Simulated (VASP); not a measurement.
# AlNi3 (R-3m) in VASP: notebook

AlNi3 is run at these levels: PBEsol; tasks: single point.

Program: VASP 6.6.1. These are calculated values, not measurements. Logs are shortened: lines on timing, memory, paths and dates and some standing lists are left out, and cuts for length are marked.

### Step 1. The cell of the first run

Symmetry: R-3m, No. 166, trigonal system. The conventional cell has a = 4.015 Å, b = 4.015 Å, c = 8.817 Å, α = 90.00°, β = 90.00°, γ = 120.00°. Within 2.9 Å of Al (site symmetry -3m) lie 14 Ni at 2.20 to 2.74 Å. Within 2.9 Å of Ni (site symmetry 3m) lie 4 Al at 2.20 to 2.43 Å and 10 Ni at 2.20 to 2.74 Å. Ni (site symmetry -3m) has 8 Ni at 2.20 to 2.43 Å and 6 Al at 2.74 Å within 2.9 Å.

### Step 2. Single point, PBEsol (10.25 Å³/atom)

The input, INCAR:

```
PREC = Accurate
ENCUT = 520
EDIFF = 1E-6
ISMEAR = 0
SIGMA = 0.15
LREAL = False
LASPH = True
NELM = 80
ALGO = Fast
ISIF = 2
LWAVE = False
LCHARG = False
GGA = PS
NBANDS = 24
```

The input, KPOINTS:

```
Automatic mesh
0
Gamma
  14 14 14
```

The input, POSCAR:

```
AlNi3
1.0
   -0.1956823198      2.6430360529      2.6430360529
    2.6430360529     -0.1956823198      2.6430360529
    2.6430360529      2.6430360529     -0.1956823198
Al Ni
1 3
Direct
    0.5000000000      0.5000000000      0.5000000000
    0.2500000000      0.2500000000      0.2500000000
    0.0000000000      0.0000000000      0.0000000000
    0.7500000000      0.7500000000      0.7500000000
```

Potentials or basis: VASP PAW PBE potentials, release 64 (Al, Ni).

Launch:

```
cat potpaw_PBE.64/Al/POTCAR potpaw_PBE.64/Ni/POTCAR > POTCAR
mpirun -np 1 vasp_std > vasp.out
```

OUTCAR:

```text
PREC = Accurate
   ENCUT = 520
   EDIFF = 1E-6
   ISMEAR = 0
   LREAL = False
   LASPH = True
   NELM = 80
   ISIF = 2
   GGA = PS

 ion  position               nearest neighbor table
   1  0.500  0.500  0.500-   2 2.20   4 2.20   2 2.43   2 2.43   2 2.43   4 2.43   4 2.43   4 2.43
                             3 2.74   3 2.74   3 2.74   3 2.74   3 2.74   3 2.74
   2  0.250  0.250  0.250-   1 2.20   3 2.20   3 2.43   3 2.43   3 2.43   1 2.43   1 2.43   1 2.43
                             4 2.74   4 2.74   4 2.74   4 2.74   4 2.74   4 2.74
   3  0.000  0.000  0.000-   2 2.20   4 2.20   4 2.43   4 2.43   4 2.43   2 2.43   2 2.43   2 2.43
                             1 2.74   1 2.74   1 2.74   1 2.74   1 2.74   1 2.74
   4  0.750  0.750  0.750-   1 2.20   3 2.20   1 2.43   1 2.43   1 2.43   3 2.43   3 2.43   3 2.43
                             2 2.74   2 2.74   2 2.74   2 2.74   2 2.74   2 2.74

  LATTYP: Found a trigonal (rhomboedric) cell.
 ALAT       =     3.7429361101
 COS(alpha) =     0.4247987923

  Lattice vectors:

 A1 = (  -0.1956823198,   2.6430360529,   2.6430360529)
 A2 = (   2.6430360529,  -0.1956823198,   2.6430360529)
 A3 = (   2.6430360529,   2.6430360529,  -0.1956823198)

Analysis of symmetry for initial positions (statically):
=====================================================================
 Subroutine PRICEL returns:
 Original cell was already a primitive cell.

 Routine SETGRP: Setting up the symmetry group for a
 trigonal (rhombohedral) supercell.

 Subroutine GETGRP returns: Found 12 space group operations
 (whereof 12 operations were pure point group operations)
 out of a pool of 12 trial point group operations.

The static configuration has the point symmetry D_3d.

Analysis of symmetry for dynamics (positions and initial velocities):
=====================================================================
 Subroutine PRICEL returns:
 Original cell was already a primitive cell.

 Routine SETGRP: Setting up the symmetry group for a
 trigonal (rhombohedral) supercell.

 Subroutine GETGRP returns: Found 12 space group operations
 (whereof 12 operations were pure point group operations)
 out of a pool of 12 trial point group operations.

The dynamic configuration has the point symmetry D_3d.

 Subroutine INISYM returns: Found 12 space group operations
 (whereof 12 operations are pure point group operations),
 and found     1 'primitive' translations

[... 96 lines left out ...]
   ENCUT  =  520.0 eV  38.22 Ry    6.18 a.u.   6.96  6.96  6.96*2*pi/ulx,y,z
   NELM   =     80;   NELMIN=  2; NELMDL= -5     # of ELM steps
   EDIFF  = 0.1E-05   stopping-criterion for ELM
   LREAL  =      F    real-space projection
   EDIFFG = 0.1E-04   stopping-criterion for IOM
   NSW    =      0    number of steps for IOM
   IBRION =     -1    ionic relax: 0-MD 1-quasi-New 2-CG
   NFREE  =      0    steps in history (QN), initial steepest desc. (CG)
   ISIF   =      2    stress and relaxation
   ISYM   =      2    0-nonsym 1-usesym 2-fastsym
   POTIM  = 0.5000    time-step for ionic-motion
   TEBEG  =    0.0;   TEEND  =   0.0 temperature during run
   PSTRESS=    0.0 pullay stress
   NELECT =      33.0000    total number of electrons
   NUPDOWN=      -1.0000    fix difference up-down
   EMIN   =  10.00;   EMAX   =-10.00  energy-range for DOS
   EFERMI =   0.00;   METHOD = LEGACY
   ISMEAR =     0;   SIGMA  =   0.15  broadening in eV -4-tet -1-fermi 0-gaus
   EFERMI_NEDOS =   21; number of points for ismear=-14 and -15
   IALGO  =     68    algorithm
   IMIX   =      4    mixing-type and parameters
     AMIX     =   0.40;   BMIX     =  1.00
     AMIX_MAG =   1.60;   BMIX_MAG =  1.00
  volume/ion in A,a.u.               =      10.25        69.20
  Fermi-wavevector in a.u.,A,eV,Ry     =   1.522583  2.877264 31.541821  2.318258
  Thomas-Fermi vector in A             =   2.631142
   LORBIT       =      0    0 simple, 1 ext, 2 COOP (PROOUT), +10 PAW based schemes
   GGA     = PS    functional components
   LHFCALC =     F    Hartree Fock is set to
   AEXX    =    0.0000 exact exchange contribution
   IVDW    =     0    specifies the selected vdW correction
   LEPSILON=     F    determine dielectric tensor
   LRPA    =     F    only Hartree local field effects (RPA)
 non-spin polarized calculation
 RMM-DIIS sequential band-by-band and
 Gauss-broadening in eV      SIGMA  =   0.15
  energy-cutoff  :      520.00
  volume of cell :       41.02
 maximum number of plane-waves:      1124
   NGX = 13   NGY = 13   NGZ = 13

 number of electron      33.0000000 magnetization

 Free energy of the ion-electron system (eV)
  ---------------------------------------------------
  ext. energy  EPLUGINS =         0.00000000
  ---------------------------------------------------
  free energy    TOTEN  =       -23.51915763 eV

  energy without entropy =      -23.49172457  energy(sigma->0) =      -23.50544110

 E-fermi :  10.8383     XC(G=0): -13.3410

 val. band max:       10.8361564851   @ k =  -0.2857  -0.4286   0.0714
 cond. band min:      10.8433523809   @ k =  -0.2857   0.5000   0.2143
 fundamental gap:      0.0071958958
 Fermi energy:        10.8383209259

 k-point     1 :       0.0000    0.0000    0.0000
  band No.  band energies     occupation
      1       0.1103      2.00000
      2       6.7863      2.00000
      3       6.7863      2.00000
      4       6.9052      2.00000
      5       6.9052      2.00000
      6       7.1690      2.00000
[... 637 lines left out ...]
     23      19.0738      0.00000
     24      20.9238      0.00000

 [... further k-points ...]

------------------------ aborting loop because EDIFF is reached ----------------------------------------

  FORCE on cell =-STRESS in cart. coord.  units (eV):
  Direction    XX          YY          ZZ          XY          YZ          ZX
  --------------------------------------------------------------------------------------
  -------------------------------------------------------------------------------------
  Total        4.8888425      4.8888425      4.8888425      4.2500916      4.2500916      4.2500916
  in kB      190.9505741    190.9505741    190.9505741    166.0019611    166.0019611    166.0019611
  external PRESSURE =     190.9505741 kB  Pullay stress =       0.0000000 kB

 VOLUME and BASIS-vectors are now :
 -----------------------------------------------------------------------------
  energy-cutoff  :      520.00
  volume of cell :       41.02
      direct lattice vectors                 reciprocal lattice vectors
    -0.195682320  2.643036053  2.643036053    -0.169364895  0.182906753  0.182906753
     2.643036053 -0.195682320  2.643036053     0.182906753 -0.169364895  0.182906753
     2.643036053  2.643036053 -0.195682320     0.182906753  0.182906753 -0.169364895

 POSITION                                       TOTAL-FORCE (eV/Angst)
 -----------------------------------------------------------------------------------
      2.54519      2.54519      2.54519        -0.000000     -0.000000     -0.000000
      1.27260      1.27260      1.27260         0.126425      0.126425      0.126425
      0.00000      0.00000      0.00000        -0.000000     -0.000000     -0.000000
      3.81779      3.81779      3.81779        -0.126425     -0.126425     -0.126425
 -----------------------------------------------------------------------------------
    total drift:                                0.000000     -0.000000      0.000000

  FREE ENERGIE OF THE ION-ELECTRON SYSTEM (eV)
  ---------------------------------------------------
  free  energy   TOTEN  =       -23.5191576253 eV

  energy  without entropy=      -23.4917245717  energy(sigma->0) =      -23.50544110
```

OSZICAR:

```text
N       E                     dE             d eps       ncg     rms          rms(c)
DAV:   1     0.187526116382E+03    0.18753E+03   -0.14280E+04 14144   0.180E+03
DAV:   2    -0.181625610247E+02   -0.20569E+03   -0.19335E+03 13856   0.324E+02
DAV:   3    -0.273327341765E+02   -0.91702E+01   -0.87802E+01 16432   0.940E+01
DAV:   4    -0.274715974769E+02   -0.13886E+00   -0.13877E+00 17064   0.101E+01
DAV:   5    -0.274759918372E+02   -0.43944E-02   -0.43942E-02 17488   0.166E+00    0.206E+01
RMM:   6    -0.266400796436E+02    0.83591E+00   -0.36351E+01 15166   0.713E+01    0.163E+01
RMM:   7    -0.237841497289E+02    0.28559E+01   -0.96681E+00 14156   0.393E+01    0.722E+00
RMM:   8    -0.238527513628E+02   -0.68602E-01   -0.77034E-01 14966   0.992E+00    0.663E+00
RMM:   9    -0.235346078227E+02    0.31814E+00   -0.23555E-01 15214   0.566E+00    0.865E-01
RMM:  10    -0.235199175325E+02    0.14690E-01   -0.30607E-02 15072   0.161E+00    0.410E-01
RMM:  11    -0.235189558011E+02    0.96173E-03   -0.90164E-03 17044   0.879E-01    0.188E-01
RMM:  12    -0.235192204667E+02   -0.26467E-03   -0.24999E-03 16080   0.548E-01    0.132E-01
RMM:  13    -0.235191221628E+02    0.98304E-04   -0.10512E-03 17350   0.295E-01    0.340E-02
RMM:  14    -0.235191540132E+02   -0.31850E-04   -0.35615E-04 18699   0.128E-01    0.183E-02
RMM:  15    -0.235191573793E+02   -0.33661E-05   -0.55785E-05 19255   0.445E-02    0.660E-03
RMM:  16    -0.235191576253E+02   -0.24603E-06   -0.49457E-06 11848   0.163E-02
   1 F= -.23519158E+02 E0= -.23505441E+02  d E =-.274331E-01
```

stdout:

```text
POSCAR found type information on POSCAR AlNi
 POSCAR found :  2 types and       4 ions
 scaLAPACK will be used
 -----------------------------------------------------------------------------
|                                                                             |
|                                                                             |
|     You enforced a specific xc type in the INCAR file but a different       |
|     I HOPE YOU KNOW WHAT YOU ARE DOING!                                     |
|                                                                             |
 -----------------------------------------------------------------------------

 LDA part: xc-table for (Slater+PW92), standard interpolation
 POSCAR, INCAR and KPOINTS ok, starting setup
 FFT: planning ... GRIDC
 FFT: planning ... GRID_SOFT
 FFT: planning ... GRID
 WAVECAR not read
 entering main loop
```

Run time: 2.9 min. Hardware: 1 thread of Intel Xeon Platinum 8488C (Sapphire Rapids), shared host; peak memory 0.34 GiB.

Results:

| Quantity | Value |
| --- | --- |
| Free energy | -23.5192 eV |
| Pressure | 19.1 GPa |
| Largest force | 0.219 eV/Å |
| Band gap on the k mesh | zero (an odd number of electrons rules out a gap without spin polarisation) |

Forces in eV/Å, atoms in the order of the input:
```
Al   0.000  0.000  0.000
Ni   0.126  0.126  0.126
Ni   0.000  0.000  0.000
Ni  -0.126 -0.126 -0.126
```

Stress tensor (GPa, compression positive):
```
19.10 16.60 16.60
16.60 19.10 16.60
16.60 16.60 19.10
```

Levels at points of the mesh, in eV from the Fermi level:
```tsv
k point	band 13	band 14	band 15	band 16	band 17	band 18	band 19	band 20
(0.00, 0.00, 0.00)	-0.66	-0.66	-0.50	-0.50	5.17	5.17	5.97	6.02
(0.50, 0.00, 0.00)	-0.79	-0.64	-0.53	-0.47	-0.15	4.60	4.66	5.21
(0.50, 0.50, 0.00)	-0.84	-0.70	-0.67	-0.50	-0.43	-0.24	-0.04	4.13
(0.50, 0.50, 0.50)	-0.92	-0.92	-0.44	-0.44	-0.13	3.86	3.86	4.56
```

Caveat: the cell stands under pressure; the PAW data sets were made with another functional, which shifts forces and pressure a little. Spin polarisation is off, so any magnetic state and its effect on volume and gap are missing.

### Step 3. Single point, PBEsol (10.26 Å³/atom)

The input, INCAR:

```
PREC = Accurate
ENCUT = 520
EDIFF = 1E-6
ISMEAR = 0
SIGMA = 0.15
LREAL = False
LASPH = True
NELM = 100
ALGO = Fast
ISIF = 2
LWAVE = False
LCHARG = True
GGA = PS
LELF = True
LVHAR = True
NBANDS = 24
```

The input, KPOINTS:

```
regular mesh
0
Gamma
  14 14 14
```

The input, POSCAR:

```
AlNi3
1.0
   -0.3226497857      2.5858518886      2.5858518886
    2.5858518886     -0.3226497857      2.5858518886
    2.5858518886      2.5858518886     -0.3226497857
Al Ni
1 3
Direct
    0.5000000000      0.5000000000      0.5000000000
    0.2500000000      0.2500000000      0.2500000000
    0.0000000000      0.0000000000      0.0000000000
    0.7500000000      0.7500000000      0.7500000000
```

Potentials or basis: VASP PAW PBE potentials, release 64 (Al, Ni).

Launch:

```
cat potpaw_PBE.64/Al/POTCAR potpaw_PBE.64/Ni/POTCAR > POTCAR
mpirun -np 1 vasp_std > vasp.out
```

OUTCAR:

```text
PREC = Accurate
   ENCUT = 520
   EDIFF = 1E-6
   ISMEAR = 0
   LREAL = False
   LASPH = True
   NELM = 100
   ISIF = 2
   GGA = PS

 ion  position               nearest neighbor table
   1  0.500  0.500  0.500-   2 2.10   4 2.10   2 2.48   2 2.48   2 2.48   4 2.48   4 2.48   4 2.48
                             3 2.76   3 2.76   3 2.76   3 2.76   3 2.76   3 2.76
   2  0.250  0.250  0.250-   1 2.10   3 2.10   3 2.48   3 2.48   3 2.48   1 2.48   1 2.48   1 2.48
                             4 2.76   4 2.76   4 2.76   4 2.76   4 2.76   4 2.76
   3  0.000  0.000  0.000-   2 2.10   4 2.10   4 2.48   4 2.48   4 2.48   2 2.48   2 2.48   2 2.48
                             1 2.76   1 2.76   1 2.76   1 2.76   1 2.76   1 2.76
   4  0.750  0.750  0.750-   1 2.10   3 2.10   1 2.48   1 2.48   1 2.48   3 2.48   3 2.48   3 2.48
                             2 2.76   2 2.76   2 2.76   2 2.76   2 2.76   2 2.76

  LATTYP: Found a trigonal (rhomboedric) cell.
 ALAT       =     3.6711527977
 COS(alpha) =     0.3723266135

  Lattice vectors:

 A1 = (  -0.3226497857,   2.5858518886,   2.5858518886)
 A2 = (   2.5858518886,  -0.3226497857,   2.5858518886)
 A3 = (   2.5858518886,   2.5858518886,  -0.3226497857)

[... 179 lines left out ...]
 E-fermi :  10.8753     XC(G=0): -13.3253

 val. band max:       10.8743698824   @ k =  -0.3571   0.2857  -0.0000
 cond. band min:      10.8756644881   @ k =  -0.4286  -0.4286   0.0714
 fundamental gap:      0.0012946057
 Fermi energy:        10.8752567343

 k-point     1 :       0.0000    0.0000    0.0000
  band No.  band energies     occupation
      1       0.1322      2.00000
      2       6.7298      2.00000
      3       6.7298      2.00000
      4       6.8446      2.00000
      5       6.8446      2.00000
      6       7.2620      2.00000
[... 637 lines left out ...]
     23      19.2017      0.00000
     24      20.6465      0.00000

 [... further k-points ...]

------------------------ aborting loop because EDIFF is reached ----------------------------------------

  FORCE on cell =-STRESS in cart. coord.  units (eV):
  Direction    XX          YY          ZZ          XY          YZ          ZX
  --------------------------------------------------------------------------------------
  -------------------------------------------------------------------------------------
  Total        6.6978684      6.6978684      6.6978684      7.9129616      7.9129616      7.9129616
  in kB      261.6083110    261.6083110    261.6083110    309.0679606    309.0679606    309.0679606
  external PRESSURE =     261.6083110 kB  Pullay stress =       0.0000000 kB

 VOLUME and BASIS-vectors are now :
 -----------------------------------------------------------------------------
  energy-cutoff  :      520.00
  volume of cell :       41.02
      direct lattice vectors                 reciprocal lattice vectors
    -0.322649786  2.585851889  2.585851889    -0.160471163  0.183348478  0.183348478
     2.585851889 -0.322649786  2.585851889     0.183348478 -0.160471163  0.183348478
     2.585851889  2.585851889 -0.322649786     0.183348478  0.183348478 -0.160471163

 POSITION                                       TOTAL-FORCE (eV/Angst)
 -----------------------------------------------------------------------------------
      2.42453      2.42453      2.42453         0.000000      0.000000     -0.000000
      1.21226      1.21226      1.21226         0.235090      0.235090      0.235090
      0.00000      0.00000      0.00000         0.000000     -0.000000      0.000000
      3.63679      3.63679      3.63679        -0.235090     -0.235090     -0.235090
 -----------------------------------------------------------------------------------
    total drift:                                0.000000     -0.000000      0.000000

  FREE ENERGIE OF THE ION-ELECTRON SYSTEM (eV)
  ---------------------------------------------------
  free  energy   TOTEN  =       -22.6411128252 eV

  energy  without entropy=      -22.6116534600  energy(sigma->0) =      -22.62638314
```

OSZICAR:

```text
N       E                     dE             d eps       ncg     rms          rms(c)
DAV:   1     0.189169783644E+03    0.18917E+03   -0.14311E+04 14136   0.180E+03
DAV:   2    -0.171144424032E+02   -0.20628E+03   -0.19403E+03 13880   0.325E+02
DAV:   3    -0.262404356787E+02   -0.91260E+01   -0.87517E+01 16432   0.936E+01
DAV:   4    -0.263822394685E+02   -0.14180E+00   -0.14172E+00 16952   0.102E+01
DAV:   5    -0.263869057146E+02   -0.46662E-02   -0.46661E-02 17720   0.171E+00    0.206E+01
RMM:   6    -0.259673032096E+02    0.41960E+00   -0.35324E+01 15137   0.700E+01    0.170E+01
RMM:   7    -0.230739184031E+02    0.28934E+01   -0.93334E+00 14131   0.382E+01    0.940E+00
RMM:   8    -0.229624273007E+02    0.11149E+00   -0.10364E+00 14882   0.118E+01    0.657E+00
RMM:   9    -0.226538629321E+02    0.30856E+00   -0.23089E-01 15271   0.566E+00    0.737E-01
RMM:  10    -0.226422348357E+02    0.11628E-01   -0.28596E-02 15167   0.165E+00    0.457E-01
RMM:  11    -0.226409259117E+02    0.13089E-02   -0.98187E-03 16745   0.960E-01    0.202E-01
RMM:  12    -0.226411171488E+02   -0.19124E-03   -0.25065E-03 16479   0.522E-01    0.114E-01
RMM:  13    -0.226410793702E+02    0.37779E-04   -0.85063E-04 17729   0.247E-01    0.315E-02
RMM:  14    -0.226411092336E+02   -0.29863E-04   -0.32415E-04 19227   0.126E-01    0.175E-02
RMM:  15    -0.226411131600E+02   -0.39264E-05   -0.44492E-05 18350   0.442E-02    0.140E-02
RMM:  16    -0.226411128252E+02    0.33479E-06   -0.82835E-06 14419   0.219E-02
   1 F= -.22641113E+02 E0= -.22626383E+02  d E =-.294594E-01
```

stdout:

```text
POSCAR found type information on POSCAR AlNi
 POSCAR found :  2 types and       4 ions
 scaLAPACK will be used
 -----------------------------------------------------------------------------
|                                                                             |
|                                                                             |
|     You enforced a specific xc type in the INCAR file but a different       |
|     I HOPE YOU KNOW WHAT YOU ARE DOING!                                     |
|                                                                             |
 -----------------------------------------------------------------------------

 LDA part: xc-table for (Slater+PW92), standard interpolation
 POSCAR, INCAR and KPOINTS ok, starting setup
 FFT: planning ... GRIDC
 FFT: planning ... GRID_SOFT
 FFT: planning ... GRID
 WAVECAR not read
 entering main loop
```

Run time: 3 min. Hardware: 1 thread of Intel Xeon Platinum 8488C (Sapphire Rapids), shared host; peak memory 0.34 GiB.

What came out:

| Property | Result |
| --- | --- |
| Free energy | -22.6411 eV |
| Pressure | 26.2 GPa |
| Largest force | 0.407 eV/Å |
| Band gap on the k mesh | zero (an odd number of electrons rules out a gap without spin polarisation) |

Forces on the atoms (eV/Å):
```
Al   0.000  0.000  0.000
Ni   0.235  0.235  0.235
Ni   0.000  0.000  0.000
Ni  -0.235 -0.235 -0.235
```

Caveat: the cell stands under pressure; the PAW data sets were made with another functional, which shifts forces and pressure a little.

(Part 1 of 2 ends here.)
